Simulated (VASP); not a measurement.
LiO:

```
CELL_PARAMETERS angstrom
3.15938 0.00000 0.00000
-1.57969 2.73610 0.00000
0.00000 0.00000 7.68889
ATOMIC_POSITIONS crystal
Li 0.00000 0.00000 0.00000
Li 0.00000 0.00000 0.50000
Li 0.33333 0.66667 0.25000
Li 0.66667 0.33333 0.75000
O 0.33333 0.66667 0.64969
O 0.66667 0.33333 0.14969
O 0.66667 0.33333 0.35031
O 0.33333 0.66667 0.85031
```

```yaml
Program: VASP 6.6.1
Task: relaxation of cell and atoms
Functional: PBE
Dispersion: D3(BJ)
Potentials_or_basis: VASP PAW PBE potentials, release 64 (Li_sv, O)
Cutoff: 600 eV
k_mesh: 12 × 12 × 4
Occupations: gaussian, width 0.02 eV
Spin: no spin polarisation
```

At the start: pressure -4.1 GPa; volume 8.31 Å³/atom.

Q: Where does the relaxation end?

A: Over 7 steps the energy falls by 7.0 meV/atom and the volume is 7.83 Å³/atom (-5.8 %); space group P6_3/mmc (No. 194, to 0.1 Å) before and after.

Step by step:
```tsv
step	energy change (eV)	largest force (eV/Å)	pressure (GPa)	volume (Å³)
1	0.0000	0.1250	-4.07	66.47
2	-0.0413	0.1168	-1.99	64.46
3	-0.0540	0.1014	0.29	62.69
4	-0.0540	0.1081	0.05	62.77
5	-0.0547	0.0984	-0.40	62.76
6	-0.0550	0.0281	-0.26	62.77
7	-0.0560	0.0092	-0.06	62.63
```

Final structure:
```cif
data_structure
_symmetry_space_group_name_H-M 'P 1'
_symmetry_Int_Tables_number 1
_cell_length_a 3.0999
_cell_length_b 3.0999
_cell_length_c 7.5263
_cell_angle_alpha 90.000
_cell_angle_beta 90.000
_cell_angle_gamma 120.000
_cell_volume 62.63
loop_
_atom_site_label
_atom_site_type_symbol
_atom_site_fract_x
_atom_site_fract_y
_atom_site_fract_z
_atom_site_occupancy
Li1 Li 0.00000 0.00000 0.00000 1
Li2 Li 0.00000 0.00000 0.50000 1
Li3 Li 0.33333 0.66667 0.25000 1
Li4 Li 0.66667 0.33333 0.75000 1
O1 O 0.33333 0.66667 0.64742 1
O2 O 0.66667 0.33333 0.14742 1
O3 O 0.66667 0.33333 0.35258 1
O4 O 0.33333 0.66667 0.85258 1
```

Caveat: the cutoff is under 1.25 times the usual one of these potentials, so pressure, stress and relaxed cells hold a basis-set (Pulay) error.

Timing: the PBE+D3(BJ) cell relaxation behind this (8 atoms in its input) needed 6.4 min (wall time) on one MPI rank of Intel Xeon 6975P-C (Granite Rapids). The command was `mpirun -np 1 vasp_std > vasp.out`. The host was shared with other jobs, which can slow a run.
